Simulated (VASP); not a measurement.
Here is a VASP 6.6.1 calculation.

File INCAR:

```
SYSTEM = MgW
PREC = Accurate
ENCUT = 600
EDIFF = 1E-7
ISMEAR = 0
SIGMA = 0.2
LREAL = .FALSE.
LASPH = .TRUE.
NELM = 120
ALGO = Normal
ISIF = 3
LWAVE = .FALSE.
LCHARG = .FALSE.
GGA = PE
IBRION = 2
NSW = 36
EDIFFG = -0.08
GGA_COMPAT = .FALSE.
NELMIN = 4
```

KPOINTS

```
regular mesh
0
G
  8 8 4
  0 0 0
```

The input POSCAR:

```
MgW
1.0
    2.5360496100      0.0000000000      0.0000000000
    0.0000000000      2.5360496100      0.0000000000
    0.0000000000      0.0000000000      5.1293490600
Mg W
1 1
Direct
    0.5000000000      0.5000000000      0.5000000000
    0.5000000000      0.5000000000      0.0000000000
```

Potentials or basis: VASP PAW PBE potentials, release 64 (Mg, W_sv).

Launch:

```console
$ cat potpaw_PBE.64/Mg/POTCAR potpaw_PBE.64/W_sv/POTCAR > POTCAR
$ mpirun -np 1 vasp_std > vasp.out
```

Problem. Estimate the relaxed volume.

Solution. 19.58 Å³/atom.

Problem. Predict the band gap on the k mesh.

Solution. Zero (bands 8 and 9 overlap by 0.91 eV).

Problem. What does it give for the space group after relaxing (to 0.1 Å)?

Solution. P4/mmm (No. 123).

Problem. What does it give for the relaxed cell?

Solution. a = 2.695 Å, b = 2.695 Å, c = 5.393 Å, α = 90.00°, β = 90.00°, γ = 90.00°.

Step by step:
```csv
step,energy change (eV),largest force (eV/Å),pressure (GPa),volume (Å³)
1,0.0000,0.0000,26.13,32.99
2,0.0008,0.0000,-13.60,47.54
3,-0.4417,0.0000,-0.38,39.35
4,-0.4422,0.0000,0.13,39.15
5,-0.4421,0.0000,0.48,39.02
6,-0.4437,0.0000,0.07,39.24
7,-0.4447,0.0000,0.21,39.16
```

Caveat: the volume moved by over 15 % at a fixed basis, so the end points are rough; spin-orbit coupling is left out, which moves the levels of the heavy elements.

Time and hardware: the PBE cell relaxation behind this (2 atoms in its input) took 92 s of wall time on one MPI rank of Intel Xeon 8481C. The host was shared with other jobs, which can slow a run.
